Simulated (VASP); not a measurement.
# Ti3SiPd: single point with PBE

The system is Ti3SiPd.

```
Ti Si Pd
1.0
     2.43462   -2.43737    0.00000
     2.43462    2.43737    0.00000
     0.00000    0.00000    7.59686
Ti Si Pd
3 1 1
Cartesian
  0.0000 0.0000 2.5456
  0.0000 0.0000 5.0513
  0.0000 0.0000 0.0000
  2.4346 0.0000 3.7984
  2.4346 0.0000 0.0000
```

The cell was generated, and may not be a known phase.

```json
{
 "Program": "VASP 6.6.1",
 "Task": "single point",
 "Functional": "PBE",
 "Potentials or basis": "VASP PAW PBE potentials, release 64 (Ti_sv, Si, Pd)",
 "Cutoff": "500 eV",
 "k mesh": "5 × 5 × 3",
 "Occupations": "gaussian, width 0.2 eV",
 "Spin": "no spin polarisation"
}
```

```
Pressure               : 0.1 GPa
Largest force          : 0.023 eV/Å
Band gap on the k mesh : zero (bands 25 and 26 overlap by 0.27 eV)
```

Forces on the atoms (eV/Å):
```
Ti   0.000  0.000 -0.023
Ti   0.000  0.000  0.023
Ti   0.000  0.000  0.000
Si   0.000  0.000  0.000
Pd   0.000  0.000  0.000
```

Stress tensor (GPa, compression positive):
```
0.13 0.00 0.00
0.00 0.01 0.00
0.00 0.00 0.22
```

Levels at points of the mesh, in eV from the Fermi level:
```csv
k point,band 22,band 23,band 24,band 25,band 26,band 27,band 28,band 29
"(0.00, 0.00, 0.00)",-1.11,-0.72,-0.71,0.09,0.32,0.99,1.00,1.19
```

Run time: 57 s on 1 thread of Intel(R) Xeon(R) Processor (Emerald Rapids), with other jobs on the host, peak memory 0.22 GiB.

Caveat: the k points lie up to 0.36 Å⁻¹ apart.
